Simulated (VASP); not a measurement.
# BiPO4 (P2_1/m) in VASP: single point with LDA

Aim: the single point of BiPO4 with LDA.

Program: VASP 6.6.1. These are calculated values, not measurements. Logs are shortened: lines on timing, memory, paths and dates and some standing lists are left out, and cuts for length are marked.

## 1. The cell of the first run

Symmetry: P2_1/m, No. 11, monoclinic system. Conventional cell: a = 4.778 Å, b = 7.182 Å, c = 4.960 Å, α = 90.00°, β = 96.30°, γ = 90.00°. Within 3.0 Å of Bi (site symmetry m) lie 8 O at 2.18 to 2.94 Å. P (site symmetry m) has 4 O at 1.55 to 1.58 Å within 2.1 Å. O (site symmetry m) has 1 P at 1.58 Å and 1 Bi at 2.18 Å within 2.2 Å. O (site symmetry m) has 1 P at 1.58 Å within 2.1 Å. Within 2.1 Å of O (site symmetry 1) lie 1 P at 1.55 Å.

## 2. Single point, LDA

Input file INCAR:

```
SYSTEM = BiPO4
PREC = Accurate ; ENCUT = 520
EDIFF = 1E-6 ; ISMEAR = 0
SIGMA = 0.1192 ; LREAL = .FALSE.
LASPH = .TRUE. ; NELM = 100
ALGO = Fast ; ISIF = 2
LWAVE = .FALSE. ; LCHARG = .FALSE.
GGA = CA ; NBANDS = 56
```

Input file KPOINTS:

```
Automatic mesh
0
G
  5 4 6
  0 0 0
```

Input file POSCAR:

```
BiPO4
1.0
    4.9596244400      0.0000000000      0.0000000000
    0.0000000000      7.1816565800      0.0000000000
   -0.5245938400      0.0000000000      4.7494007600
Bi P O
2 2 8
Direct
    0.1424000000      0.2500000000      0.1671000000
    0.8576000000      0.7500000000      0.8329000000
    0.3733000000      0.7500000000      0.3027000000
    0.6267000000      0.2500000000      0.6973000000
    0.6761000000      0.7500000000      0.2291000000
    0.3239000000      0.2500000000      0.7709000000
    0.6013000000      0.2500000000      0.3655000000
    0.3987000000      0.7500000000      0.6345000000
    0.2102000000      0.5802000000      0.1750000000
    0.7898000000      0.0802000000      0.8250000000
    0.7898000000      0.4198000000      0.8250000000
    0.2102000000      0.9198000000      0.1750000000
```

Potentials or basis: VASP PAW LDA potentials, release 64 (Bi_d, P, O).

Launch:

```sh
> cat potpaw_LDA.64/Bi_d/POTCAR potpaw_LDA.64/P/POTCAR potpaw_LDA.64/O/POTCAR > POTCAR
> mpirun -np 1 vasp_std > vasp.out
```

OUTCAR:

```text
SYSTEM = BiPO4
   PREC = Accurate
   ENCUT = 520
   EDIFF = 1E-6
   ISMEAR = 0
   LREAL = .FALSE.
   LASPH = .TRUE.
   NELM = 100
   ISIF = 2
   GGA = CA

 ion  position               nearest neighbor table
   1  0.142  0.250  0.167-   6 2.18   7 2.37   9 2.39  12 2.39  11 2.57  10 2.57   6 2.93   7 2.94
                             4 3.21   4 3.29
   2  0.858  0.750  0.833-   5 2.18   8 2.37  10 2.39  11 2.39   9 2.57  12 2.57   5 2.93   8 2.94
                             3 3.21   3 3.29
   3  0.373  0.750  0.303-   9 1.55  12 1.55   8 1.58   5 1.58   2 3.21   2 3.29
   4  0.627  0.250  0.697-  10 1.55  11 1.55   7 1.58   6 1.58   1 3.21   1 3.29
   5  0.676  0.750  0.229-   3 1.58   2 2.18   2 2.93
   6  0.324  0.250  0.771-   4 1.58   1 2.18   1 2.93
   7  0.601  0.250  0.365-   4 1.58   1 2.37   1 2.94
   8  0.399  0.750  0.635-   3 1.58   2 2.37   2 2.94
   9  0.210  0.580  0.175-   3 1.55   1 2.39   2 2.57
  10  0.790  0.080  0.825-   4 1.55   2 2.39   1 2.57
  11  0.790  0.420  0.825-   4 1.55   2 2.39   1 2.57
  12  0.210  0.920  0.175-   3 1.55   1 2.39   2 2.57

  LATTYP: Found a simple monoclinic cell.
 ALAT       =     4.7782848676
 B/A-ratio  =     1.5029779050
 C/A-ratio  =     1.0379507663
 COS(beta)  =    -0.1097870584

  Lattice vectors:

 A1 = (  -0.5245938400,   0.0000000000,   4.7494007600)
 A2 = (   0.0000000000,  -7.1816565800,   0.0000000000)
 A3 = (   4.9596244400,   0.0000000000,   0.0000000000)

Analysis of symmetry for initial positions (statically):
=====================================================================
 Subroutine PRICEL returns:
 Original cell was already a primitive cell.

 Routine SETGRP: Setting up the symmetry group for a
 simple monoclinic supercell.

 Subroutine GETGRP returns: Found  4 space group operations
 (whereof  2 operations were pure point group operations)
 out of a pool of  4 trial point group operations.

The static configuration has the point symmetry S_2 .
 The point group associated with its full space group is C_2h.

Analysis of symmetry for dynamics (positions and initial velocities):
=====================================================================
 Subroutine PRICEL returns:
 Original cell was already a primitive cell.

 Routine SETGRP: Setting up the symmetry group for a
 simple monoclinic supercell.

 Subroutine GETGRP returns: Found  4 space group operations
 (whereof  2 operations were pure point group operations)
 out of a pool of  4 trial point group operations.

[... 128 lines left out ...]
   ISYM   =      2    0-nonsym 1-usesym 2-fastsym
   POTIM  = 0.5000    time-step for ionic-motion
   TEBEG  =    0.0;   TEEND  =   0.0 temperature during run
   PSTRESS=    0.0 pullay stress
   NELECT =      88.0000    total number of electrons
   NUPDOWN=      -1.0000    fix difference up-down
   EMIN   =  10.00;   EMAX   =-10.00  energy-range for DOS
   EFERMI =   0.00;   METHOD = LEGACY
   ISMEAR =     0;   SIGMA  =   0.12  broadening in eV -4-tet -1-fermi 0-gaus
   EFERMI_NEDOS =   21; number of points for ismear=-14 and -15
   IALGO  =     68    algorithm
   IMIX   =      4    mixing-type and parameters
     AMIX     =   0.40;   BMIX     =  1.00
     AMIX_MAG =   1.60;   BMIX_MAG =  1.00
  volume/ion in A,a.u.               =      14.10        95.13
  Fermi-wavevector in a.u.,A,eV,Ry     =   1.316634  2.488077 23.586031  1.733524
  Thomas-Fermi vector in A             =   2.446732
   LORBIT       =      0    0 simple, 1 ext, 2 COOP (PROOUT), +10 PAW based schemes
   GGA     = CA    functional components
   LHFCALC =     F    Hartree Fock is set to
   AEXX    =    0.0000 exact exchange contribution
   IVDW    =     0    specifies the selected vdW correction
   LEPSILON=     F    determine dielectric tensor
   LRPA    =     F    only Hartree local field effects (RPA)
 non-spin polarized calculation
 RMM-DIIS sequential band-by-band and
 Gauss-broadening in eV      SIGMA  =   0.12
  energy-cutoff  :      520.00
  volume of cell :      169.17
 maximum number of plane-waves:      4584
 NGX is ok and might be reduce to    40
   NGX = 19   NGY = 27   NGZ = 17

 number of electron      88.0000002 magnetization

 Free energy of the ion-electron system (eV)
  ---------------------------------------------------
  ext. energy  EPLUGINS =         0.00000000
  ---------------------------------------------------
  free energy    TOTEN  =       -90.63061726 eV

  energy without entropy =      -90.63061726  energy(sigma->0) =      -90.63061726

 E-fermi :   3.3274     XC(G=0): -10.4150

 val. band max:        2.7770512085   @ k =   0.0000   0.5000   0.5000
 cond. band min:       6.6736785734   @ k =   0.0000   0.0000   0.5000
 fundamental gap:      3.8966273649
 Fermi energy:         3.3273571748

 k-point     1 :       0.0000    0.0000    0.0000
  band No.  band energies     occupation
      1     -18.9519      2.00000
      2     -18.9269      2.00000
      3     -18.8821      2.00000
      4     -18.8263      2.00000
      5     -18.7847      2.00000
      6     -18.7771      2.00000
[... 1405 lines left out ...]
     55      12.3243      0.00000
     56      12.3257      0.00000

 [... further k-points ...]
[... 5 lines left out ...]
  --------------------------------------------------------------------------------------
  -------------------------------------------------------------------------------------
  Total      -10.0002418     -7.7640235    -10.6597112      0.0000000      0.0000000     -1.0785960
  in kB      -94.7128363    -73.5334907   -100.9587071      0.0000000      0.0000000    -10.2154414
  external PRESSURE =     -89.7350114 kB  Pullay stress =       0.0000000 kB

 VOLUME and BASIS-vectors are now :
 -----------------------------------------------------------------------------
  energy-cutoff  :      520.00
  volume of cell :      169.17
      direct lattice vectors                 reciprocal lattice vectors
     4.959624440  0.000000000  0.000000000     0.201628170  0.000000000  0.022270788
     0.000000000  7.181656580  0.000000000     0.000000000  0.139243640  0.000000000
    -0.524593840  0.000000000  4.749400760     0.000000000  0.000000000  0.210552878

 POSITION                                       TOTAL-FORCE (eV/Angst)
 -----------------------------------------------------------------------------------
      0.61859      1.79541      0.79362         0.271044     -0.000000     -0.262264
      3.81644      5.38624      3.95578        -0.271044      0.000000      0.262264
      1.69263      5.38624      1.43764         0.444516      0.000000      0.761999
      2.74240      1.79541      3.31176        -0.444516      0.000000     -0.761999
      3.23302      5.38624      1.08809        -0.906129      0.000000      0.239823
      1.20201      1.79541      3.66131         0.906129     -0.000000     -0.239823
      2.79048      1.79541      1.73591        -0.266919      0.000000      1.439243
      1.64455      5.38624      3.01349         0.266919      0.000000     -1.439243
      0.95071      4.16680      0.83115         0.045319      0.291870      0.071115
      3.48432      0.57597      3.91826        -0.045319      0.291870     -0.071115
      3.48432      3.01486      3.91826        -0.045319     -0.291870     -0.071115
      0.95071      6.60569      0.83115         0.045319     -0.291870      0.071115
 -----------------------------------------------------------------------------------
    total drift:                               -0.000000     -0.000000      0.000000

  FREE ENERGIE OF THE ION-ELECTRON SYSTEM (eV)
  ---------------------------------------------------
  free  energy   TOTEN  =       -90.6306172644 eV

  energy  without entropy=      -90.6306172644  energy(sigma->0) =      -90.63061726
```

Wall time 8.1 min (1 thread of AMD EPYC 9R45 (Zen 5), shared host); peak memory 0.41 GiB.

Results:

```
Free energy            : -90.6306 eV
Pressure               : -9.0 GPa
Largest force          : 1.464 eV/Å
Band gap on the k mesh : 3.90 eV (least direct gap 4.07 eV)
```

Forces on the atoms (eV/Å):
```
Bi   0.271  0.000 -0.262
Bi  -0.271  0.000  0.262
P    0.445  0.000  0.762
P   -0.445  0.000 -0.762
O   -0.906  0.000  0.240
O    0.906  0.000 -0.240
O   -0.267  0.000  1.439
O    0.267  0.000 -1.439
O    0.045  0.292  0.071
O   -0.045  0.292 -0.071
O   -0.045 -0.292 -0.071
O    0.045 -0.292  0.071
```

Stress tensor (GPa, compression positive):
```
 -9.47   0.00  -1.02
  0.00  -7.35   0.00
 -1.02   0.00 -10.10
```

Caveat: the cell stands under tension; spin-orbit coupling is left out, which moves the levels of the heavy elements; an odd mesh through Γ misses points on the zone boundary, where band edges can lie; forces of over 1 eV/Å act on the atoms, so gaps and moduli don't describe the material at rest.
